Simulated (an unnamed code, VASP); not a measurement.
# One calculation of Ba, two programs

```
CELL_PARAMETERS angstrom
4.07163 0.00000 0.00000
0.00000 4.07163 0.00000
0.00000 0.00000 4.07163
ATOMIC_POSITIONS crystal
Ba 0.00000 0.00000 0.00000
```

Alike in both runs: task relaxation of cell and atoms; functional LDA; k mesh 8 × 8 × 8; occupations fermi-dirac, width 0.1 eV; no spin polarisation.

```csv
,VASP,unnamed code
version,VASP 6.6.1,unnamed code
potentials or method,"VASP PAW LDA potentials, release 64 (Ba_sv), cutoff 600 eV","plane waves (420 eV) with PAW, scalar-relativistic"
valence electrons in the cell,10,10
```

|  | VASP | unnamed code | unnamed code less VASP |
| --- | --- | --- | --- |
| relaxed volume (Å³/atom) | 52.05 | 50.71 | -1.344 |
| relaxed cell length with the largest relative difference (Å) | 3.734 | 3.701 | -0.0324 |

The unnamed code warns that its potentials were made for another functional, while VASP's fit it. LDA's correlation is that of Perdew and Zunger in VASP and of Perdew and Wang (1992) in the unnamed code.

Spin-orbit coupling is off throughout. Noted on VASP's run: the volume moved by over 15 %.

Cost of the runs:

- unnamed code: 4.8 s of wall time on 2 threads of an Arm Neoverse V1.

Each run was timed once on a host shared with other jobs, which can slow it. The unnamed code's time covers its whole relaxation, of 6 steps. The unnamed code was a development build. These times show the scale of the cost.
